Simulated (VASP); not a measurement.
# BN (R3m) in VASP: a series of runs

BN is run at these levels: PBE; tasks: single point, relaxation of the atoms.

All numbers are computed with VASP 6.6.1; they aren't measurements. Logs are shortened: lines on timing, memory, paths and dates and some standing lists are left out, and cuts for length are marked.

## (1) The cell of the first run

Symmetry: R3m, No. 160, trigonal system. Conventional cell: a = 2.524 Å, b = 2.524 Å, c = 6.292 Å, α = 90.00°, β = 90.00°, γ = 120.00°. B (site symmetry 3m) has 4 N at 1.55 to 1.57 Å within 2.1 Å. Within 2.1 Å of N (site symmetry 3m) lie 4 B at 1.55 to 1.57 Å.

## (2) Single point, PBE

File INCAR:

```
SYSTEM = BN
PREC = Accurate
ENCUT = 600
EDIFF = 1E-6
ISMEAR = 0
SIGMA = 0.01
LREAL = .FALSE.
LASPH = .TRUE.
NELM = 120
ALGO = Normal
ISIF = 2
LWAVE = .FALSE.
LCHARG = .TRUE.
GGA = PE
LELF = .TRUE.
LVHAR = .TRUE.
NBANDS = 11
GGA_COMPAT = .FALSE.
```

File KPOINTS:

```
Automatic mesh
0
G
  9 9 9
  0 0 0
```

File POSCAR:

```
BN
1.0
    0.0210343300      1.8058964443      1.8058964443
    1.8058964443      0.0210343300      1.8058964443
    1.8058964443      1.8058964443      0.0210343300
B N
1 1
Direct
    0.0001275563      0.0001275563      0.0001275563
    0.2498724437      0.2498724437      0.2498724437
```

Potentials or basis: VASP PAW PBE potentials, release 64 (B, N).

Launch:

```console
$ cat potpaw_PBE.64/B/POTCAR potpaw_PBE.64/N/POTCAR > POTCAR
$ mpirun -np 1 vasp_std > vasp.out
```

OUTCAR:

```text
SYSTEM = BN
   PREC = Accurate
   ENCUT = 600
   EDIFF = 1E-6
   ISMEAR = 0
   LREAL = .FALSE.
   LASPH = .TRUE.
   NELM = 120
   ISIF = 2
   GGA = PE

 ion  position               nearest neighbor table
   1  0.000  0.000  0.000-   2 1.55   2 1.55   2 1.55   2 1.57
   2  0.250  0.250  0.250-   1 1.55   1 1.55   1 1.55   1 1.57

  LATTYP: Found a trigonal (rhomboedric) cell.
 ALAT       =     2.5540098626
 COS(alpha) =     0.5116128794

  Lattice vectors:

 A1 = (   0.0210343300,   1.8058964443,   1.8058964443)
 A2 = (   1.8058964443,   0.0210343300,   1.8058964443)
 A3 = (   1.8058964443,   1.8058964443,   0.0210343300)

Analysis of symmetry for initial positions (statically):
=====================================================================
 Subroutine PRICEL returns:
 Original cell was already a primitive cell.

 Routine SETGRP: Setting up the symmetry group for a
 trigonal (rhombohedral) supercell.

 Subroutine GETGRP returns: Found  6 space group operations
 (whereof  6 operations were pure point group operations)
 out of a pool of 12 trial point group operations.

The static configuration has the point symmetry C_3v.

Analysis of symmetry for dynamics (positions and initial velocities):
=====================================================================
 Subroutine PRICEL returns:
 Original cell was already a primitive cell.

 Routine SETGRP: Setting up the symmetry group for a
 trigonal (rhombohedral) supercell.

 Subroutine GETGRP returns: Found  6 space group operations
 (whereof  6 operations were pure point group operations)
 out of a pool of 12 trial point group operations.

The dynamic configuration has the point symmetry C_3v.

 Subroutine INISYM returns: Found  6 space group operations
 (whereof  6 operations are pure point group operations),
 and found     1 'primitive' translations

----------------------------------------------------------------------------------------

                                     Primitive cell

  volume of cell :      11.5732

  direct lattice vectors                    reciprocal lattice vectors
     0.021034330  1.805896444  1.805896444    -0.281755678  0.278511690  0.278511690
     1.805896444  0.021034330  1.805896444     0.278511690 -0.281755678  0.278511690
     1.805896444  1.805896444  0.021034330     0.278511690  0.278511690 -0.281755678

  length of vectors
     2.554009863  2.554009863  2.554009863     0.484276559  0.484276559  0.484276559

  position of ions in fractional coordinates (direct lattice)
     0.000127556  0.000127556  0.000127556
     0.249872444  0.249872444  0.249872444

  ion indices of the primitive-cell ions
   primitive index   ion index
                 1           1
                 2           2

----------------------------------------------------------------------------------------

 KPOINTS: Automatic mesh

Automatic generation of k-mesh.
 Grid dimensions read from file:
 generate k-points for:    9    9    9

 Generating k-lattice:

  Cartesian coordinates                     Fractional coordinates (reciprocal lattice)
    -0.031306186  0.030945743  0.030945743     0.111111111  0.000000000  0.000000000
     0.030945743 -0.031306186  0.030945743     0.000000000  0.111111111  0.000000000
     0.030945743  0.030945743 -0.031306186     0.000000000  0.000000000  0.111111111

  Length of vectors
     0.053808507  0.053808507  0.053808507

  Shift w.r.t. Gamma in fractional coordinates (k-lattice)
     0.000000000  0.000000000  0.000000000

 Subroutine IBZKPT returns following result:
 ===========================================

 Found     85 irreducible k-points:

 Following reciprocal coordinates:
            Coordinates               Weight
  0.000000  0.000000  0.000000      1.000000
  0.111111  0.000000  0.000000      6.000000
  0.222222  0.000000  0.000000      6.000000
  0.333333 -0.000000 -0.000000      6.000000
  0.444444  0.000000  0.000000      6.000000
  0.111111  0.111111 -0.000000      6.000000
[... 16 lines left out ...]
 -0.333333  0.333333  0.000000      6.000000
  0.444444  0.444444 -0.000000      6.000000
 [... further k-points ...]
   k-points           NKPTS =     85   k-points in BZ     NKDIM =     85   number of bands    NBANDS=     11
   number of dos      NEDOS =    301   number of ions     NIONS =      2
   total plane-waves  NPLWV =   8000
   dimension x,y,z NGX =    20 NGY =   20 NGZ =   20
   dimension x,y,z NGXF=    40 NGYF=   40 NGZF=   40
   ions per type =               1   1
   NGX,Y,Z   is equivalent  to a cutoff of  13.02, 13.02, 13.02 a.u.
   NGXF,Y,Z  is equivalent  to a cutoff of  26.04, 26.04, 26.04 a.u.
 SYSTEM =  BN
   PREC   = accura    normal or accurate (medium, high low for compatibility)
   ISTART =      0    job   : 0-new  1-cont  2-samecut
   ICHARG =      2    charge: 1-file 2-atom 10-const
   ISPIN  =      1    spin polarized calculation?
   LNONCOLLINEAR =      F non collinear calculations
   LSORBIT =      F    spin-orbit coupling
   LASPH  =      T    aspherical Exc in radial PAW
   ENCUT  =  600.0 eV  44.10 Ry    6.64 a.u.   5.10  5.10  5.10*2*pi/ulx,y,z
   NELM   =    120;   NELMIN=  2; NELMDL= -5     # of ELM steps
   EDIFF  = 0.1E-05   stopping-criterion for ELM
   LREAL  =      F    real-space projection
   EDIFFG = 0.1E-04   stopping-criterion for IOM
   NSW    =      0    number of steps for IOM
   IBRION =     -1    ionic relax: 0-MD 1-quasi-New 2-CG
   NFREE  =      0    steps in history (QN), initial steepest desc. (CG)
   ISIF   =      2    stress and relaxation
   ISYM   =      2    0-nonsym 1-usesym 2-fastsym
   POTIM  = 0.5000    time-step for ionic-motion
   TEBEG  =    0.0;   TEEND  =   0.0 temperature during run
   PSTRESS=    0.0 pullay stress
   NELECT =       8.0000    total number of electrons
   NUPDOWN=      -1.0000    fix difference up-down
   EMIN   =  10.00;   EMAX   =-10.00  energy-range for DOS
   EFERMI =   0.00;   METHOD = LEGACY
   ISMEAR =     0;   SIGMA  =   0.01  broadening in eV -4-tet -1-fermi 0-gaus
   EFERMI_NEDOS =   21; number of points for ismear=-14 and -15
   IALGO  =     38    algorithm
   IMIX   =      4    mixing-type and parameters
     AMIX     =   0.40;   BMIX     =  1.00
     AMIX_MAG =   1.60;   BMIX_MAG =  1.00
  volume/ion in A,a.u.               =       5.79        39.05
  Fermi-wavevector in a.u.,A,eV,Ry     =   1.447505  2.735388 28.507897  2.095271
  Thomas-Fermi vector in A             =   2.565452
   LORBIT       =      0    0 simple, 1 ext, 2 COOP (PROOUT), +10 PAW based schemes
   GGA     = PE    functional components
   LHFCALC =     F    Hartree Fock is set to
   AEXX    =    0.0000 exact exchange contribution
   IVDW    =     0    specifies the selected vdW correction
   LEPSILON=     F    determine dielectric tensor
   LRPA    =     F    only Hartree local field effects (RPA)
 non-spin polarized calculation
 Gauss-broadening in eV      SIGMA  =   0.01
  energy-cutoff  :      600.00
  volume of cell :       11.57
 maximum number of plane-waves:       392
   NGX = 11   NGY = 11   NGZ = 11

 number of electron       7.9999998 magnetization

 Free energy of the ion-electron system (eV)
  ---------------------------------------------------
  ext. energy  EPLUGINS =         0.00000000
  ---------------------------------------------------
  free energy    TOTEN  =       -17.43522117 eV

  energy without entropy =      -17.43522117  energy(sigma->0) =      -17.43522117

 E-fermi :   7.7935     XC(G=0): -12.9226

 val. band max:        7.6896154261   @ k =   0.0000   0.0000   0.0000
 cond. band min:      12.2851346102   @ k =   0.4444   0.4444  -0.0000
 fundamental gap:      4.5955191841
 Fermi energy:         7.7934828487

 k-point     1 :       0.0000    0.0000    0.0000
  band No.  band energies     occupation
      1     -12.8096      2.00000
      2       7.5843      2.00000
      3       7.6896      2.00000
      4       7.6896      2.00000
      5      16.1908      0.00000
      6      16.7254      0.00000
      7      16.7254      0.00000
      8      18.4196      0.00000
      9      32.7894      0.00000
     10      35.6752      0.00000
     11      35.6752      0.00000

 k-point     2 :       0.1111    0.0000    0.0000
  band No.  band energies     occupation
      1     -12.5022      2.00000
      2       6.1458      2.00000
      3       7.2800      2.00000
      4       7.3618      2.00000
      5      16.5964      0.00000
      6      17.0903      0.00000
      7      17.2042      0.00000
      8      19.3954      0.00000
      9      32.2800      0.00000
     10      32.6761      0.00000
     11      32.8699      0.00000

 k-point     3 :       0.2222    0.0000    0.0000
  band No.  band energies     occupation
      1     -11.6011      2.00000
      2       2.9920      2.00000
      3       6.6140      2.00000
      4       6.6680      2.00000
      5      17.2094      0.00000
      6      17.8234      0.00000
      7      18.0925      0.00000
      8      21.1982      0.00000
      9      31.0977      0.00000
     10      31.5523      0.00000
     11      31.5954      0.00000

 k-point     4 :       0.3333   -0.0000   -0.0000
  band No.  band energies     occupation
      1     -10.2044      2.00000
      2      -0.2922      2.00000
      3       6.0100      2.00000
      4       6.0326      2.00000
      5      17.6288      0.00000
      6      18.3019      0.00000
      7      18.5570      0.00000
      8      22.4850      0.00000
      9      31.0646      0.00000
     10      31.9963      0.00000
     11      32.5293      0.00000

 k-point     5 :       0.4444    0.0000    0.0000
  band No.  band energies     occupation
      1      -8.7391      2.00000
      2      -2.7820      2.00000
      3       5.6740      2.00000
      4       5.6765      2.00000
      5      17.8366      0.00000
      6      18.3744      0.00000
      7      18.5899      0.00000
      8      23.0645      0.00000
      9      31.2883      0.00000
     10      34.0139      0.00000
     11      34.7164      0.00000
[... 211 lines left out ...]
 k-point    21 :       0.4444    0.3333   -0.0000
  band No.  band energies     occupation
      1      -8.2393      2.00000
      2       0.0418      2.00000
      3       2.5136      2.00000
      4       3.1093      2.00000
      5      13.4611      0.00000
      6      18.2564      0.00000
      7      24.0540      0.00000
      8      24.3108      0.00000
      9      28.0776      0.00000
     10      35.0057      0.00000
     11      39.8261      0.00000

 k-point    22 :      -0.4444    0.3333    0.0000
  band No.  band energies     occupation
      1      -7.2231      2.00000
      2      -0.8881      2.00000
      3       0.8093      2.00000
      4       3.3184      2.00000
      5      14.3189      0.00000
      6      20.2611      0.00000
      7      23.6749      0.00000
      8      24.3333      0.00000
      9      27.3690      0.00000
     10      34.5798      0.00000
     11      36.1942      0.00000

 k-point    23 :      -0.3333    0.3333    0.0000
  band No.  band energies     occupation
      1      -7.2857      2.00000
      2      -0.8930      2.00000
      3       0.1646      2.00000
      4       4.0165      2.00000
      5      15.4345      0.00000
      6      22.1510      0.00000
      7      22.6091      0.00000
      8      24.1028      0.00000
      9      26.0780      0.00000
     10      32.7667      0.00000
     11      34.8925      0.00000

 k-point    24 :       0.4444    0.4444   -0.0000
  band No.  band energies     occupation
      1      -7.4875      2.00000
      2      -0.9332      2.00000
      3       2.6413      2.00000
      4       2.8641      2.00000
      5      12.2851      0.00000
      6      17.1252      0.00000
      7      25.5208      0.00000
      8      25.5695      0.00000
      9      28.6087      0.00000
     10      35.3778      0.00000
     11      42.0162      0.00000

 [... further k-points ...]

------------------------ aborting loop because EDIFF is reached ----------------------------------------

  FORCE on cell =-STRESS in cart. coord.  units (eV):
  Direction    XX          YY          ZZ          XY          YZ          ZX
  --------------------------------------------------------------------------------------
  -------------------------------------------------------------------------------------
  Total        0.8137413      0.8137413      0.8137413     -0.3997192     -0.3997192     -0.3997192
  in kB      112.6530207    112.6530207    112.6530207    -55.3364733    -55.3364733    -55.3364733
  external PRESSURE =     112.6530207 kB  Pullay stress =       0.0000000 kB

 VOLUME and BASIS-vectors are now :
 -----------------------------------------------------------------------------
  energy-cutoff  :      600.00
  volume of cell :       11.57
      direct lattice vectors                 reciprocal lattice vectors
     0.021034330  1.805896444  1.805896444    -0.281755678  0.278511690  0.278511690
     1.805896444  0.021034330  1.805896444     0.278511690 -0.281755678  0.278511690
     1.805896444  1.805896444  0.021034330     0.278511690  0.278511690 -0.281755678

 POSITION                                       TOTAL-FORCE (eV/Angst)
 -----------------------------------------------------------------------------------
      0.00046      0.00046      0.00046         0.002854      0.002854      0.002854
      0.90774      0.90774      0.90774        -0.002854     -0.002854     -0.002854
 -----------------------------------------------------------------------------------
    total drift:                                0.000022      0.000022      0.000022

  FREE ENERGIE OF THE ION-ELECTRON SYSTEM (eV)
  ---------------------------------------------------
  free  energy   TOTEN  =       -17.4352211656 eV

  energy  without entropy=      -17.4352211656  energy(sigma->0) =      -17.43522117
```

It took 14 s on 1 thread of Intel Xeon 8481C, shared host; peak memory 0.13 GiB.

Results:

```
Free energy            : -17.4352 eV
Pressure               : 11.3 GPa
Largest force          : 0.005 eV/Å
Band gap on the k mesh : 4.60 eV (least direct gap 8.50 eV)
```

Forces in eV/Å, atoms in the order of the input:
```
B    0.003  0.003  0.003
N   -0.003 -0.003 -0.003
```

Levels at points of the mesh, in eV from the valence-band top:
```
           k point  band 1  band 2  band 3  band 4  band 5  band 6  band 7  band 8
(0.00, 0.00, 0.00)  -20.50   -0.11    0.00    0.00    8.50    9.04    9.04   10.73
```

Caveat: the cell stands under pressure. A k mesh can miss the band edges.

(Continued in part 2 of 2.)
